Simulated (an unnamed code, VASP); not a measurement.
One calculation of InAs, two programs

```
In As
1.0
     3.78737    0.00000    0.00000
     0.00000    3.78737    0.00000
     0.00000    0.00000    3.20949
In As
1 1
Direct
  0.50000 0.50000 0.50000
  0.00000 0.00000 0.00000
```

Alike in both runs: functional PBE; k mesh 14 × 14 × 20; occupations gaussian, width 0.1 eV; no spin polarisation.

The unnamed code relaxed the structure, and its values are those at the end. VASP's run is a single point on that final structure, the one shown.

|  | VASP | unnamed code |
| --- | --- | --- |
| version | VASP 6.6.1 | unnamed code |
| potentials or method | VASP PAW PBE potentials, release 64 (In_d, As) | scalar-relativistic, plane waves, PAW |
| plane-wave cutoff (eV) | 520 | 420 |
| valence electrons in the cell | 18 | 28 |

|  | VASP | unnamed code | unnamed code less VASP |
| --- | --- | --- | --- |
| gap on the k mesh at the Fermi level (eV) | none | none | - |
| pressure (GPa) | 0.0 | 0.0 | -0.01 |

A gap of «none» marks a metal or a gap that the smearing closes. VASP's potentials hold 18 valence electrons a cell and the unnamed code's 28, so a difference there can come from the potentials and not from the codes.

Run times:

- unnamed code: 181 s of wall time on 1 thread of an Arm Neoverse V1, started by `dft run input.yaml --threads 1 --pin off --max-ram 2560MiB --backend cpu --events-out ev --progress --plain --runs-dir out`.

Each run was timed once on a shared host, so it is rough. The unnamed code's time covers its whole relaxation, of 9 steps. The unnamed code was a development build.
